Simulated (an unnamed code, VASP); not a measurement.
Two plane-wave programs on GaAs

The input INCAR:

```
PREC     = Accurate       # precision mode
ENCUT    = 520            # plane-wave cutoff, eV
EDIFF    = 1E-6           # SCF threshold, eV
ISMEAR   = 0              # smearing method
SIGMA    = 0.15           # smearing width, eV
LREAL    = F              # projectors in reciprocal space
LASPH    = T              # aspherical terms in the spheres
NELM     = 100            # most SCF steps
ALGO     = Normal         # electronic algorithm
ISIF     = 2              # what is computed and relaxed
LWAVE    = F              # write WAVECAR
LCHARG   = T              # write CHGCAR
GGA      = PE             # functional
LELF     = T              # ELF
LVHAR    = T            
NBANDS   = 16             # bands
```

The input KPOINTS:

```
regular mesh
0
Gamma
  22 12 22
```

File POSCAR:

```
GaAs
1.0
    2.6990449059      0.0000000000      0.0000000000
    0.0000000000      5.4493498115      0.0000000000
    0.0000000000      0.0000000000      3.1560341111
Ga As
1 1
Direct
    0.0000000000      0.5000000000      0.8247705927
    0.0000000000      0.0000000000      0.8252294073
```

Input for the unnamed code:

```yaml
crystal:
  lattice:
    - [2.6990449059, 0.0, 0.0]
    - [0.0, 5.4493498115, 0.0]
    - [0.0, 0.0, 3.1560341111]
  atoms:
    - { symbol: Ga, position: [0.0, 0.5, 0.8247705927] }
    - { symbol: As, position: [0.0, 0.0, 0.8252294073] }
basis:
  ecutwfc: 420
kpoints:
  mp_grid: { grid: [22, 12, 22] }
hamiltonian:
  xc: pbe
scf:
  occupations: { method: gaussian, width: 0.15 }
output:
  forces: true
  stress: true
  eigenvalues: true
```

Change from the starting cell: strain +0.1500 x Voigt [0, 0, 1, 0, 0, 0], atoms carried along.

Alike in both runs: task single point; functional PBE; k mesh 22 × 12 × 22; occupations gaussian, width 0.15 eV; no spin polarisation.

```csv
,VASP,unnamed code
version,VASP 6.6.1,unnamed code
potentials or method,"VASP PAW PBE potentials, release 64 (Ga_d, As), cutoff 520 eV","scalar-relativistic, plane waves, PAW"
valence electrons in the cell,18,28
```

|  | VASP | unnamed code | unnamed code less VASP |
| --- | --- | --- | --- |
| gap on the k mesh at the Fermi level (eV) | none | none | - |
| pressure (GPa) | -4.6 | -4.6 | -0.07 |
| traceless stress, the component that is largest in VASP (GPa) | -4.97 | -4.91 | +0.064 |

A gap of «none» marks a metal or a gap that the smearing closes. VASP's potentials hold 18 valence electrons a cell and the unnamed code's 28, so a difference there can come from the potentials and not from the codes.

How long it took:

- unnamed code: 19 s of wall time on 1 thread of an AMD EPYC 9R45 (Zen 5), started by `dft run input.yaml --threads 1 --pin off --max-ram 2560MiB --backend cpu --events-out ev --progress --plain --runs-dir out`.

Each run was timed once on a shared host, so it is rough. A run may also have computed things that aren't shown. The unnamed code was a development build.
